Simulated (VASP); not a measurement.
Wanted: the native input for a VASP 6.6.1 run.

```yaml
Task: relaxation of cell and atoms
Functional: LDA
Potentials_or_basis: VASP PAW LDA potentials, release 64 (Ta_pv, C)
Cutoff: 600 eV
k_mesh: 13 × 13 × 13
Occupations: fermi-dirac, width 0.1 eV
Spin: no spin polarisation
Target_pressure: 2 GPa
Dipole_correction: no
Further_INCAR_settings: ALGO = Normal; EDIFF = 1e-07; IBRION = 2; EDIFFG = -0.05; NSW = 60; ISIF = 3
```

The structure of TaC lies in POSCAR:

```
TaC
1.0
    0.0000000000      2.2230000000      2.2230000000
    2.2230000000      0.0000000000      2.2230000000
    2.2230000000      2.2230000000      0.0000000000
Ta C
1 1
Direct
    0.0000000000      0.0000000000      0.0000000000
    0.5000000000      0.5000000000      0.5000000000
```

These files were run (other wordings do the same):

INCAR

```
PREC = Accurate ; ENCUT = 600
EDIFF = 1E-7 ; ISMEAR = -1
SIGMA = 0.1 ; LREAL = False
LASPH = True ; NELM = 120
ALGO = Normal ; ISIF = 3
LWAVE = False ; LCHARG = False
GGA = CA ; IBRION = 2
NSW = 60 ; EDIFFG = -0.05
PSTRESS = 20.0 ; GGA_COMPAT = False
NELMIN = 4
```

KPOINTS

```
regular mesh
0
Gamma
  13 13 13
```

Potentials or basis: VASP PAW LDA potentials, release 64 (Ta_pv, C).

Command:

```bash
$ cat potpaw_LDA.64/Ta_pv/POTCAR potpaw_LDA.64/C/POTCAR > POTCAR
$ mpirun -np 1 vasp_std > vasp.out
```

Results of the run:

```json
{"Relaxed volume": "10.75 Å³/atom", "Relaxed cell": "a = 3.121 Å, b = 3.121 Å, c = 3.121 Å, α = 60.00°, β = 60.00°, γ = 60.00°", "Space group after relaxing (to 0.1 Å)": "Fm-3m (No. 225)", "Energy change on relaxing (the run minimises the enthalpy)": "-3.1 meV/atom", "Ionic steps": "3", "Pressure after relaxing": "1.8 GPa", "Band gap on the k mesh": "zero (an odd number of electrons rules out a gap without spin polarisation)"}
```

Caveat: the cell is relaxed towards a set pressure, so the run minimises the enthalpy, not the energy; spin-orbit coupling is left out, which moves the levels of the heavy elements; an odd number of electrons without spin polarisation forces a metal; a magnetic or distorted state may lie lower.

Run time: 110 s on 1 thread of Intel Xeon 8259CL, on a shared host, peak memory 0.17 GiB.
